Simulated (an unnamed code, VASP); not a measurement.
# One calculation of Li2O, two programs

```
Li O
1.0
     0.00000    2.31315    2.31315
     2.31315    0.00000    2.31315
     2.31315    2.31315    0.00000
Li O
2 1
Direct
  0.75000 0.75000 0.75000
  0.25000 0.25000 0.25000
  0.50000 0.50000 0.50000
```

Alike in both runs: functional PBE; k mesh 8 × 8 × 8; no spin polarisation.

The unnamed code relaxed the structure, and its values are those at the end. VASP's run is a single point on that final structure, the one shown.

|  | VASP | unnamed code |
| --- | --- | --- |
| version | VASP 6.6.1 | unnamed code |
| potentials or method | VASP PAW PBE potentials, release 64 (Li_sv, O), cutoff 750 eV | scalar-relativistic, plane waves, PAW |
| occupations | gaussian, width 0.01 eV | fixed |
| valence electrons in the cell | 12 | 12 |

The unnamed code gave:

- gap on the k mesh at the Fermi level (eV): 4.98
- least direct gap on the mesh (eV): 5.23
- pressure (GPa): 0.0

Problem. What did VASP give for the same quantities?

Solution. gap on the k mesh at the Fermi level (eV): 4.97; least direct gap on the mesh (eV): 5.23; pressure (GPa): -0.3.

Cost of the runs:

|  | unnamed code | VASP |
| --- | --- | --- |
| wall time | 1.8 s | not given |
| run on | 1 thread | 1 core |
| processor | Arm Neoverse V2 | Intel Xeon 6975P-C (Granite Rapids) |
| launch command | `dft run input.yaml --threads 1 --pin off --max-ram 2048MiB --backend cpu --events-out ev --progress --plain --runs-dir out` | `mpirun -np 1 vasp_std > vasp.out` |

Each run was timed once on a shared host, so it is rough. The unnamed code's time covers its whole relaxation, of 3 steps. The unnamed code was a development build.
